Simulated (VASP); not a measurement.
# Mg (P6_3/mmc) in VASP: a series of runs

The runs below take Mg through single point, with r2SCAN.

All numbers are computed with VASP 6.6.1; they aren't measurements. Logs are shortened: lines on timing, memory, paths and dates and some standing lists are left out, and cuts for length are marked.

### 1 The cell of the first run

The structure is hexagonal, space group P6_3/mmc (No. 194). Conventional cell: a = 3.215 Å, b = 3.215 Å, c = 5.220 Å, α = 90.00°, β = 90.00°, γ = 120.00°. Within 4.2 Å of Mg (site symmetry -6m2) lie 12 Mg at 3.20 to 3.21 Å.

### 2 Single point, r2SCAN

The input, POSCAR:

```
Mg
1.0
    3.2146991900      0.0000000000      0.0000000000
   -1.6073496000      2.7840111700      0.0000000000
    0.0000000000      0.0000000000      5.2203000000
Mg
2
Direct
    0.3333333300      0.6666666700      0.2500000000
    0.6666666700      0.3333333300      0.7500000000
```

The input, INCAR.step1:

```
SYSTEM = Mg
ALGO     = Normal         ! electronic algorithm
EDIFF    = 1E-5           ! SCF threshold, eV
ENCUT    = 660            ! plane-wave cutoff, eV
GGA      = PE             ! functional
GGA_COMPAT= .FALSE.      
ISMEAR   = 0              ! smearing method
LASPH    = .TRUE.         ! aspherical terms in the spheres
LCHARG   = .FALSE.        ! write CHGCAR
LREAL    = .FALSE.        ! projectors in reciprocal space
LWAVE    = .TRUE.         ! write WAVECAR
NBANDS   = 9              ! bands
NELM     = 120            ! most SCF steps
PREC     = Accurate       ! precision mode
SIGMA    = 0.1            ! smearing width, eV
```

The input, INCAR.step2:

```
SYSTEM = Mg
ALGO     = Normal         ! electronic algorithm
EDIFF    = 1E-6           ! SCF threshold, eV
ENCUT    = 660            ! plane-wave cutoff, eV
GGA_COMPAT= .FALSE.      
ISIF     = 2              ! what is computed and relaxed
ISMEAR   = 0              ! smearing method
ISTART   = 1            
LASPH    = .TRUE.         ! aspherical terms in the spheres
LCHARG   = .FALSE.        ! write CHGCAR
LMIXTAU  = .TRUE.       
LREAL    = .FALSE.        ! projectors in reciprocal space
LWAVE    = .FALSE.        ! write WAVECAR
METAGGA  = R2SCAN         ! meta-GGA
NBANDS   = 9              ! bands
NELM     = 120            ! most SCF steps
PREC     = Accurate       ! precision mode
SIGMA    = 0.1            ! smearing width, eV
```

The input, KPOINTS:

```
k-points
0
G
  11 11 6
  0 0 0
```

Potentials or basis: VASP PAW PBE potentials, release 64 (Mg).

The run is started by

```
$ cat potpaw_PBE.64/Mg/POTCAR > POTCAR
$ cp INCAR.step1 INCAR
$ mpirun -np 1 vasp_std > vasp.out
$ cp INCAR.step2 INCAR
$ mpirun -np 1 vasp_std > vasp.out
```

OUTCAR:

```text
SYSTEM = Mg
   EDIFF = 1E-6
   ENCUT = 660
   ISIF = 2
   ISMEAR = 0
   ISTART = 1
   LASPH = .TRUE.
   LREAL = .FALSE.
   METAGGA = R2SCAN
   NELM = 120
   PREC = Accurate

 ion  position               nearest neighbor table
   1  0.333  0.667  0.250-   2 3.20   2 3.20   2 3.20   2 3.20   2 3.20   2 3.20
   2  0.667  0.333  0.750-   1 3.20   1 3.20   1 3.20   1 3.20   1 3.20   1 3.20

  LATTYP: Found a hexagonal cell.
 ALAT       =     3.2146991900
 C/A-ratio  =     1.6238844419

  Lattice vectors:

 A1 = (   3.2146991900,   0.0000000000,   0.0000000000)
 A2 = (  -1.6073496000,   2.7840111700,   0.0000000000)
 A3 = (   0.0000000000,   0.0000000000,   5.2203000000)

Analysis of symmetry for initial positions (statically):
=====================================================================
 Subroutine PRICEL returns:
 Original cell was already a primitive cell.

 Routine SETGRP: Setting up the symmetry group for a
 hexagonal supercell.

 Subroutine GETGRP returns: Found 24 space group operations
 (whereof 12 operations were pure point group operations)
 out of a pool of 24 trial point group operations.

The static configuration has the point symmetry D_3d.
 The point group associated with its full space group is D_6h.

Analysis of symmetry for dynamics (positions and initial velocities):
=====================================================================
 Subroutine PRICEL returns:
 Original cell was already a primitive cell.

 Routine SETGRP: Setting up the symmetry group for a
 hexagonal supercell.

 Subroutine GETGRP returns: Found 24 space group operations
 (whereof 12 operations were pure point group operations)
 out of a pool of 24 trial point group operations.

The dynamic configuration has the point symmetry D_3d.
 The point group associated with its full space group is D_6h.

 Subroutine INISYM returns: Found 24 space group operations
 (whereof 12 operations are pure point group operations),
 and found     1 'primitive' translations

----------------------------------------------------------------------------------------

                                     Primitive cell

  volume of cell :      46.7204

  direct lattice vectors                    reciprocal lattice vectors
     3.214699190  0.000000000  0.000000000     0.311071096  0.179596981  0.000000000
    -1.607349600  2.784011170  0.000000000     0.000000000  0.359193961  0.000000000
     0.000000000  0.000000000  5.220300000     0.000000000  0.000000000  0.191559872

[... 89 lines left out ...]
   ISIF   =      2    stress and relaxation
   ISYM   =      2    0-nonsym 1-usesym 2-fastsym
   POTIM  = 0.5000    time-step for ionic-motion
   TEBEG  =    0.0;   TEEND  =   0.0 temperature during run
   PSTRESS=    0.0 pullay stress
   NELECT =       4.0000    total number of electrons
   NUPDOWN=      -1.0000    fix difference up-down
   EMIN   =  10.00;   EMAX   =-10.00  energy-range for DOS
   EFERMI =   0.00;   METHOD = LEGACY
   ISMEAR =     0;   SIGMA  =   0.10  broadening in eV -4-tet -1-fermi 0-gaus
   EFERMI_NEDOS =   21; number of points for ismear=-14 and -15
   IALGO  =     38    algorithm
   IMIX   =      4    mixing-type and parameters
     AMIX     =   0.40;   BMIX     =  1.00
     AMIX_MAG =   1.60;   BMIX_MAG =  1.00
  volume/ion in A,a.u.               =      23.36       157.64
  Fermi-wavevector in a.u.,A,eV,Ry     =   0.721538  1.363509  7.083426  0.520617
  Thomas-Fermi vector in A             =   1.811271
   LORBIT       =      0    0 simple, 1 ext, 2 COOP (PROOUT), +10 PAW based schemes
   METAGGA = R2SCAN    functional components
   LHFCALC =     F    Hartree Fock is set to
   AEXX    =    0.0000 exact exchange contribution
   IVDW    =     0    specifies the selected vdW correction
   LEPSILON=     F    determine dielectric tensor
   LRPA    =     F    only Hartree local field effects (RPA)
 non-spin polarized calculation
 Gauss-broadening in eV      SIGMA  =   0.10
  energy-cutoff  :      660.00
  volume of cell :       46.72
 maximum number of plane-waves:      1822
 NGX is ok and might be reduce to    28

 number of electron       4.0000000 magnetization

 Free energy of the ion-electron system (eV)
  ---------------------------------------------------
  ext. energy  EPLUGINS =         0.00000000
  ---------------------------------------------------
  free energy    TOTEN  =        -8.30796241 eV

  energy without entropy =       -8.30687317  energy(sigma->0) =       -8.30741779

 E-fermi :   2.5318     XC(G=0):  -8.9833

 val. band max:        2.4675582019   @ k =   0.1818   0.0909   0.0000
 cond. band min:       2.5853696250   @ k =   0.1818   0.1818   0.0000
 fundamental gap:      0.1178114231
 Fermi energy:         2.5318320705

 k-point     1 :       0.0000    0.0000    0.0000
  band No.  band energies     occupation
      1      -4.7559      2.00000
      2       0.6770      2.00000
      3       1.3604      2.00000
      4      14.1590      0.00000
      5      14.1590      0.00000
      6      14.2795      0.00000
      7      14.2795      0.00000
      8      15.0577      0.00000
      9      16.8622      0.00000
[... 265 lines left out ...]
 k-point    24 :       0.1818    0.0909    0.1667
  band No.  band energies     occupation
      1      -3.4002      2.00000
      2       0.3957      2.00000
      3       4.1242      0.00000
      4       7.5096      0.00000
      5       9.1727      0.00000
      6      11.1290      0.00000
      7      12.6964      0.00000
      8      14.1116      0.00000
      9      14.6850      0.00000

 [... further k-points ...]

------------------------ aborting loop because EDIFF is reached ----------------------------------------

  FORCE on cell =-STRESS in cart. coord.  units (eV):
  Direction    XX          YY          ZZ          XY          YZ          ZX
  --------------------------------------------------------------------------------------
  -------------------------------------------------------------------------------------
  Total       -0.4317314     -0.4317314     -0.4833961      0.0000000     -0.0000000      0.0000000
  in kB      -14.8053081    -14.8053081    -16.5770381      0.0000000     -0.0000000      0.0000000
  external PRESSURE =     -15.3958848 kB  Pullay stress =       0.0000000 kB

 VOLUME and BASIS-vectors are now :
 -----------------------------------------------------------------------------
  energy-cutoff  :      660.00
  volume of cell :       46.72
      direct lattice vectors                 reciprocal lattice vectors
     3.214699190  0.000000000  0.000000000     0.311071096  0.179596981  0.000000000
    -1.607349600  2.784011170  0.000000000     0.000000000  0.359193961  0.000000000
     0.000000000  0.000000000  5.220300000     0.000000000  0.000000000  0.191559872

 POSITION                                       TOTAL-FORCE (eV/Angst)
 -----------------------------------------------------------------------------------
     -0.00000      1.85601      1.30507        -0.000000      0.000000      0.000000
      1.60735      0.92800      3.91522         0.000000     -0.000000      0.000000
 -----------------------------------------------------------------------------------
    total drift:                                0.000000     -0.000000      0.000000

  FREE ENERGIE OF THE ION-ELECTRON SYSTEM (eV)
  ---------------------------------------------------
  free  energy   TOTEN  =        -8.3079624139 eV

  energy  without entropy=       -8.3068731743  energy(sigma->0) =       -8.30741779
```

Wall time 1.7 min (1 thread of Intel Xeon 8481C, shared host); peak memory 0.21 GiB.

Results:

```yaml
Free_energy: -8.3080 eV
Pressure: -1.5 GPa
Band_gap_on_the_k_mesh: zero (bands 2 and 3 overlap by 2.08 eV)
```

Caveat: the PAW data sets were made with another functional, which shifts forces and pressure a little.

### 3 Single point, r2SCAN

POSCAR is that of step 2.

The input, INCAR.step1:

```
ALGO     = Normal         # electronic algorithm
EDIFF    = 1E-5           # SCF threshold, eV
ENCUT    = 660            # plane-wave cutoff, eV
GGA      = PE             # functional
GGA_COMPAT= False        
ISMEAR   = 0              # smearing method
LASPH    = True           # aspherical terms in the spheres
LCHARG   = False          # write CHGCAR
LREAL    = False          # projectors in reciprocal space
LWAVE    = True           # write WAVECAR
NBANDS   = 9              # bands
NELM     = 120            # most SCF steps
PREC     = Accurate       # precision mode
SIGMA    = 0.1            # smearing width, eV
```

The input, INCAR.step2:

```
ALGO     = Normal         # electronic algorithm
EDIFF    = 1E-6           # SCF threshold, eV
ENCUT    = 660            # plane-wave cutoff, eV
GGA_COMPAT= False        
ISIF     = 2              # what is computed and relaxed
ISMEAR   = 0              # smearing method
ISTART   = 1            
LASPH    = True           # aspherical terms in the spheres
LCHARG   = False          # write CHGCAR
LMIXTAU  = True         
LREAL    = False          # projectors in reciprocal space
LWAVE    = False          # write WAVECAR
METAGGA  = R2SCAN         # meta-GGA
NBANDS   = 9              # bands
NELM     = 120            # most SCF steps
PREC     = Accurate       # precision mode
SIGMA    = 0.1            # smearing width, eV
```

The input, KPOINTS:

```
k-points
0
Gamma
  11 11 6
```

Potentials or basis: VASP PAW PBE potentials, release 64 (Mg).

The run is started by

```
$ cat potpaw_PBE.64/Mg/POTCAR > POTCAR
$ cp INCAR.step1 INCAR
$ mpirun -np 1 vasp_std > vasp.out
$ cp INCAR.step2 INCAR
$ mpirun -np 1 vasp_std > vasp.out
```

OUTCAR:

```text
EDIFF = 1E-6
   ENCUT = 660
   ISIF = 2
   ISMEAR = 0
   ISTART = 1
   LASPH = True
   LREAL = False
   METAGGA = R2SCAN
   NELM = 120
   PREC = Accurate

 ion  position               nearest neighbor table
   1  0.333  0.667  0.250-   2 3.20   2 3.20   2 3.20   2 3.20   2 3.20   2 3.20
   2  0.667  0.333  0.750-   1 3.20   1 3.20   1 3.20   1 3.20   1 3.20   1 3.20

  LATTYP: Found a hexagonal cell.
 ALAT       =     3.2146991900
 C/A-ratio  =     1.6238844419

  Lattice vectors:

 A1 = (   3.2146991900,   0.0000000000,   0.0000000000)
 A2 = (  -1.6073496000,   2.7840111700,   0.0000000000)
 A3 = (   0.0000000000,   0.0000000000,   5.2203000000)

Analysis of symmetry for initial positions (statically):
=====================================================================
 Subroutine PRICEL returns:
 Original cell was already a primitive cell.

 Routine SETGRP: Setting up the symmetry group for a
 hexagonal supercell.

 Subroutine GETGRP returns: Found 24 space group operations
 (whereof 12 operations were pure point group operations)
 out of a pool of 24 trial point group operations.

The static configuration has the point symmetry D_3d.
 The point group associated with its full space group is D_6h.

Analysis of symmetry for dynamics (positions and initial velocities):
=====================================================================
 Subroutine PRICEL returns:
 Original cell was already a primitive cell.

 Routine SETGRP: Setting up the symmetry group for a
 hexagonal supercell.

 Subroutine GETGRP returns: Found 24 space group operations
 (whereof 12 operations were pure point group operations)
 out of a pool of 24 trial point group operations.

The dynamic configuration has the point symmetry D_3d.
 The point group associated with its full space group is D_6h.

 Subroutine INISYM returns: Found 24 space group operations
 (whereof 12 operations are pure point group operations),
 and found     1 'primitive' translations

[... 119 lines left out ...]
   METAGGA = R2SCAN    functional components
   LHFCALC =     F    Hartree Fock is set to
   AEXX    =    0.0000 exact exchange contribution
   IVDW    =     0    specifies the selected vdW correction
   LEPSILON=     F    determine dielectric tensor
   LRPA    =     F    only Hartree local field effects (RPA)
 non-spin polarized calculation
 Gauss-broadening in eV      SIGMA  =   0.10
  energy-cutoff  :      660.00
  volume of cell :       46.72
 maximum number of plane-waves:      1822
 NGX is ok and might be reduce to    28

 number of electron       4.0000000 magnetization

 Free energy of the ion-electron system (eV)
  ---------------------------------------------------
  ext. energy  EPLUGINS =         0.00000000
  ---------------------------------------------------
  free energy    TOTEN  =        -8.30796241 eV

  energy without entropy =       -8.30687317  energy(sigma->0) =       -8.30741779

 E-fermi :   2.5318     XC(G=0):  -8.9833

 val. band max:        2.4675582019   @ k =   0.1818   0.0909   0.0000
 cond. band min:       2.5853696250   @ k =   0.1818   0.1818   0.0000
 fundamental gap:      0.1178114231
 Fermi energy:         2.5318320705

 k-point     1 :       0.0000    0.0000    0.0000
  band No.  band energies     occupation
      1      -4.7559      2.00000
      2       0.6770      2.00000
      3       1.3604      2.00000
      4      14.1590      0.00000
      5      14.1590      0.00000
      6      14.2795      0.00000
      7      14.2795      0.00000
      8      15.0577      0.00000
      9      16.8622      0.00000
[... 265 lines left out ...]
 k-point    24 :       0.1818    0.0909    0.1667
  band No.  band energies     occupation
      1      -3.4002      2.00000
      2       0.3957      2.00000
      3       4.1242      0.00000
      4       7.5096      0.00000
      5       9.1727      0.00000
      6      11.1290      0.00000
      7      12.6964      0.00000
      8      14.1116      0.00000
      9      14.6850      0.00000

 [... further k-points ...]

------------------------ aborting loop because EDIFF is reached ----------------------------------------

  FORCE on cell =-STRESS in cart. coord.  units (eV):
  Direction    XX          YY          ZZ          XY          YZ          ZX
  --------------------------------------------------------------------------------------
  -------------------------------------------------------------------------------------
  Total       -0.4317314     -0.4317314     -0.4833961      0.0000000     -0.0000000      0.0000000
  in kB      -14.8053081    -14.8053081    -16.5770381      0.0000000     -0.0000000      0.0000000
  external PRESSURE =     -15.3958848 kB  Pullay stress =       0.0000000 kB

 VOLUME and BASIS-vectors are now :
 -----------------------------------------------------------------------------
  energy-cutoff  :      660.00
  volume of cell :       46.72
      direct lattice vectors                 reciprocal lattice vectors
     3.214699190  0.000000000  0.000000000     0.311071096  0.179596981  0.000000000
    -1.607349600  2.784011170  0.000000000     0.000000000  0.359193961  0.000000000
     0.000000000  0.000000000  5.220300000     0.000000000  0.000000000  0.191559872

 POSITION                                       TOTAL-FORCE (eV/Angst)
 -----------------------------------------------------------------------------------
     -0.00000      1.85601      1.30507        -0.000000      0.000000      0.000000
      1.60735      0.92800      3.91522         0.000000     -0.000000      0.000000
 -----------------------------------------------------------------------------------
    total drift:                                0.000000     -0.000000      0.000000

  FREE ENERGIE OF THE ION-ELECTRON SYSTEM (eV)
  ---------------------------------------------------
  free  energy   TOTEN  =        -8.3079624139 eV

  energy  without entropy=       -8.3068731743  energy(sigma->0) =       -8.30741779
```

Wall time 1.9 min (1 thread of Intel Xeon (Emerald Rapids), shared host); peak memory 0.21 GiB.

What came out:

- Free energy: -8.3080 eV
- Pressure: -1.5 GPa
- Band gap on the k mesh: zero (bands 2 and 3 overlap by 2.08 eV)

Levels at points of the mesh, in eV from the Fermi level:
```
           k point  band 1  band 2  band 3  band 4  band 5  band 6
(0.00, 0.00, 0.00)   -7.29   -1.85   -1.17   11.63   11.63   11.75
(0.00, 0.00, 0.50)   -5.82   -5.82    5.36    5.36   12.38   12.38
```

Caveat: the PAW data sets were made with another functional, which shifts forces and pressure a little.

The gap in the log of VASP goes by the Fermi energy; the results here count the filled bands.